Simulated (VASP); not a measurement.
Te2Mo: single point with r2SCAN

The system is Te2Mo.

```
Mo Te
1.0
     1.75095    1.01091    7.06877
    -1.75095    1.01091    7.06877
     0.00000   -2.02183    7.06877
Mo Te
1 2
Direct
  0.00000 0.00000 0.00000
  0.24656 0.24656 0.24656
  0.75344 0.75344 0.75344
```

```
Program             : VASP 6.6.1
Task                : single point
Functional          : r2SCAN
Potentials or basis : VASP PAW PBE potentials, release 64 (Mo_sv, Te)
Cutoff              : 550 eV
k mesh              : 6 × 6 × 6
Occupations         : fermi-dirac, width 0.02 eV
Spin                : no spin polarisation
```

```yaml
Pressure: 1.3 GPa
Largest_force: 0.009 eV/Å
Band_gap_on_the_k_mesh: 0.03 eV (least direct gap 0.39 eV)
```

Forces on the atoms (eV/Å):
```
Mo   0.000  0.000  0.000
Te   0.000  0.000 -0.009
Te   0.000  0.000  0.009
```

Stress tensor (GPa, compression positive):
```
1.28 0.00 0.00
0.00 1.28 0.00
0.00 0.00 1.40
```

Levels at points of the mesh, in eV from the valence-band top:
```csv
k point,band 9,band 10,band 11,band 12,band 13,band 14,band 15,band 16,band 17,band 18
"(0.00, 0.00, 0.00)",-2.64,-1.62,-1.30,-0.83,-0.83,1.51,1.51,3.66,3.66,6.12
"(0.50, 0.00, 0.00)",-4.42,-3.16,-2.50,-1.87,-0.61,0.76,1.33,2.82,2.82,5.10
"(0.50, 0.50, 0.00)",-3.74,-3.06,-2.64,-2.07,-0.95,0.76,1.08,3.45,3.47,4.14
"(0.50, 0.50, 0.50)",-2.62,-2.62,-0.83,-0.83,-0.57,1.32,1.32,3.89,3.89,6.42
```

Run time: 12 min on 1 thread of Intel Xeon 8481C, with other jobs on the host, peak memory 0.49 GiB.

Caveat: the PAW data sets were made with another functional, which shifts forces and pressure a little; spin-orbit coupling is left out, which moves the levels of the heavy elements. A k mesh can miss the band edges.
